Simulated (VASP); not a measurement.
Write the native input for VASP 6.6.1 that does the following.

```
Task                   : single point
Functional             : PBEsol
Potentials or basis    : VASP PAW PBE potentials, release 64 (Ca_sv, Co)
Cutoff                 : 520 eV
k mesh                 : 10 × 10 × 8
Occupations            : gaussian, width 0.05 eV
Spin                   : collinear spin, ferromagnetic start
Starting moments       : [0.0, 1.34, 1.34] μB
Dipole correction      : no
Further INCAR settings : ALGO = Normal; EDIFF = 1e-06; NBANDS = 25
```

The structure of CaCo2 lies in POSCAR:

```
CaCo2
1.0
    3.7512521727      0.0000000000      0.0000000000
   -1.8756260864      3.2486796776      0.0000000000
    0.0000000000      0.0000000000      4.3345186680
Ca Co
1 2
Direct
    0.0000000000      0.0000000000      0.0000000000
    0.3333333333      0.6666666667      0.5000000000
    0.6789793610      0.3579587221      0.5000000000
```

This cell differs from its parent crystal: atom 3 (Co) moved 0.08 Å along y.

One way to write it, as run:

INCAR

```
SYSTEM = CaCo2
  PREC = Accurate
  ENCUT = 520
  EDIFF = 1E-6
  ISMEAR = 0
  SIGMA = 0.05
  LREAL = .FALSE.
  LASPH = .TRUE.
  NELM = 150
  ALGO = Normal
  ISIF = 2
  LWAVE = .FALSE.
  LCHARG = .FALSE.
  ISPIN = 2
  MAGMOM = 0 1.34 1.34
  LORBIT = 11
  LMAXMIX = 4
  GGA = PS
  NBANDS = 25
```

KPOINTS

```
Automatic mesh
0
G
  10 10 8
  0 0 0
```

Potentials or basis: VASP PAW PBE potentials, release 64 (Ca_sv, Co).

Run with:

```bash
$ cat potpaw_PBE.64/Ca_sv/POTCAR potpaw_PBE.64/Co/POTCAR > POTCAR
$ mpirun -np 1 vasp_std > vasp.out
```

It gave:

```yaml
Pressure: 0.2 GPa
Largest_force: 1.090 eV/Å
Net_moment: 2.15 μB per cell
Site_moments: Ca -0.07; Co +1.20 μB
Valence_electrons_inside_the_program's_atomic_spheres: Ca 8.18; Co 8.31
```

Caveat: the cell differs from its parent crystal (atom 3 (Co) moved 0.08 Å along y); the PAW data sets were made with another functional, which shifts forces and pressure a little.

It took 5 min on 1 thread of Intel Xeon 8481C, with other jobs on the host, peak memory 0.41 GiB.
